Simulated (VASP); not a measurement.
# AlAs: single point with PBEsol

System: AlAs, a slab with vacuum.

```
Al As
1.0
     3.74548    0.00000    0.00000
     0.00000    3.74548    0.00000
     0.00000    0.00000   11.29691
Al As
3 3
Cartesian
  1.8727 1.8727 3.0000
  0.0000 0.0000 5.6485
  1.8727 1.8727 8.2969
  0.0000 0.0000 3.0000
  1.8727 1.8727 5.6485
  0.0000 0.0000 8.2969
```

- Program: VASP 6.6.1
- Task: single point
- Functional: PBEsol
- Potentials or basis: VASP PAW PBE potentials, release 64 (Al, As)
- Cutoff: 400 eV
- k mesh: 4 × 4 × 1
- Occupations: fermi-dirac, width 0.1 eV
- Spin: no spin polarisation
- Dipole correction: yes
- Further INCAR settings: ALGO = Normal; EDIFF = 1e-06; NBANDS = 21; NELMDL = -8

```
Largest force          : 0.723 eV/Å
Band gap on the k mesh : zero (bands 12 and 13 overlap by 1.38 eV)
```

Forces on the atoms (eV/Å):
```
Al   0.000  0.000  0.723
Al   0.000  0.000  0.000
Al   0.000  0.000 -0.723
As   0.000  0.000 -0.129
As   0.000  0.000  0.000
As   0.000  0.000  0.129
```

Levels at points of the mesh, in eV from the Fermi level:
```tsv
k point	band 8	band 9	band 10	band 11	band 12	band 13	band 14	band 15	band 16	band 17
(0.00, 0.00, 0.00)	-1.70	-1.26	-1.26	-0.57	-0.20	-0.20	0.68	2.23	2.78	3.72
(0.50, 0.00, 0.00)	-2.06	-0.49	-0.33	-0.17	-0.02	1.69	2.64	3.03	3.08	3.24
(0.50, 0.50, 0.00)	-4.18	-3.50	-3.13	-3.13	-2.44	-1.26	-0.18	1.82	3.45	3.45
```

Wall time 19 s on 1 thread of Intel(R) Xeon(R) Platinum 8259CL CPU @ 2.50GHz (Skylake/Cascade Lake), on a shared host, peak memory 0.2 GiB.

Caveat: the k points lie up to 0.42 Å⁻¹ apart, too coarse for converged energies and pressures of a metal; the PAW data sets were made with another functional, which shifts forces and pressure a little.
